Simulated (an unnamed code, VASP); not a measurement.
**One calculation of ZrP2, two programs**

The input INCAR:

```
SYSTEM = ZrP2
PREC = Accurate ; ENCUT = 500
EDIFF = 1E-7 ; ISMEAR = 0
SIGMA = 0.1 ; LREAL = .False.
LASPH = .True. ; NELM = 120
ALGO = Normal ; ISIF = 3
LWAVE = .False. ; LCHARG = .False.
GGA = PE ; IBRION = 2
NSW = 90 ; EDIFFG = -0.04
GGA_COMPAT = .False. ; NELMIN = 4
```

The input KPOINTS:

```
Automatic mesh
0
Gamma
  6 6 6
  0 0 0
```

Contents of POSCAR:

```
ZrP2
1.0
    4.1227437252      0.0000000000      0.0000000000
   -2.0613718626      3.5704007993      0.0000000000
    0.0000000000      0.0000000000      3.3512599172
Zr P
1 2
Direct
    0.0000000000      0.0000000000      0.0000000000
    0.3333333333      0.6666666667      0.5000000000
    0.6666666667      0.3333333333      0.5000000000
```

Input for the unnamed code:

```yaml
crystal:
  lattice:
    - [4.1227437252, 0.0, 0.0]
    - [-2.0613718626, 3.5704007993, 0.0]
    - [0.0, 0.0, 3.3512599172]
  atoms:
    - { symbol: Zr, position: [0.0, 0.0, 0.0] }
    - { symbol: P, position: [0.3333333333, 0.6666666667, 0.5] }
    - { symbol: P, position: [0.6666666667, 0.3333333333, 0.5] }
basis:
  ecutwfc: 420
kpoints:
  mp_grid: { grid: [6, 6, 6] }
hamiltonian:
  xc: pbe
scf:
  occupations: { method: gaussian, width: 0.1 }
  lower_state_search: "off"
output:
  forces: true
  stress: true
  eigenvalues: true
relax:
  adjacent_minimum: "off"
  f_tol: 0.04
  max_steps: 70
  cell: { stress_tol: 0.4 }
```

Alike in both runs: task relaxation of cell and atoms; functional PBE; k mesh 6 × 6 × 6; occupations gaussian, width 0.1 eV; no spin polarisation.

|  | VASP | unnamed code |
| --- | --- | --- |
| version | VASP 6.6.1 | unnamed code |
| potentials or method | VASP PAW PBE potentials, release 64 (Zr_sv, P) | scalar-relativistic, plane waves, PAW |
| plane-wave cutoff (eV) | 500 | 420 |
| valence electrons in the cell | 22 | 22 |

The unnamed code gave:

| Item | Value |
| --- | --- |
| gap on the k mesh at the Fermi level, each at its own relaxed structure (eV) | none |
| relaxed volume (Å³/atom) | 16.49 |
| relaxed length of the cell vector where the two differ most in proportion (Å) | 3.359 |

Problem. What did VASP give for the same quantities?

Solution. gap on the k mesh at the Fermi level, each at its own relaxed structure (eV): none; relaxed volume (Å³/atom): 16.51; relaxed length of the cell vector where the two differ most in proportion (Å): 3.361.

A gap of «none» marks a metal or a gap that the smearing closes.

Cost of the runs:

|  | unnamed code | VASP |
| --- | --- | --- |
| wall time | 5 s | not given |
| run on | 1 thread | 1 core |
| processor | Arm Neoverse V2 | Intel Xeon 8481C |
| launch command | `dft run input.yaml --threads 1 --pin off --max-ram 2560MiB --backend cpu --events-out ev --progress --plain --runs-dir out` | `mpirun -np 1 vasp_std > vasp.out` |

Each time is that of a single run on a host shared with other jobs, which can slow it. The unnamed code's time covers its whole relaxation, of 4 steps. The unnamed code was a development build.
